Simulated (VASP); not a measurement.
Runs of VASP 6.6.1 on CaF2. The structure is that of space group Fm-3m (No. 225), or close to it. The cells are those of the table. 

```csv
cell,gap on the mesh (eV),pressure (GPa)
"a = 3.783 Å, angles 60.0°, 3 atoms",(d),6.6
"a = 3.810 Å, angles 60.0°, 3 atoms",7.53,(a)
"a = 3.913 Å, angles 60.0°, 3 atoms",7.05,-2.5
"a = 3.836 Å, angles 60.0°, 3 atoms",7.40,(b)
"a = 3.938 Å, angles 60.0°, 3 atoms",6.94,-3.8
"a = 3.888 Å, angles 60.0°, 3 atoms",(c),-1.0
```

Alike in all rows: task single point; level PBE+D3(BJ); potentials or basis VASP PAW PBE potentials, release 64 (Ca_sv, F); no spin polarisation; k mesh 6 × 6 × 6; cutoff (eV) 600; smearing gaussian 0.01 eV.

Problem. Fill in the values left out.

Solution. (a) 4.4; (b) 2.4; (c) 7.16; (d) 7.66.

Caveats: the cell stands under pressure (at least some runs); the cell stands under tension (at least some runs).

A k mesh can miss the band edges.

Time and hardware: 6 timed runs behind this (PBE+D3(BJ) single point; inputs of 3 atoms) needed 13 to 19 s of wall time each (median 17 s), on one MPI rank of Intel Xeon Platinum 8488C (Sapphire Rapids). Launch command: `mpirun -np 1 vasp_std > vasp.out`. The hosts were shared, so the times are rough.
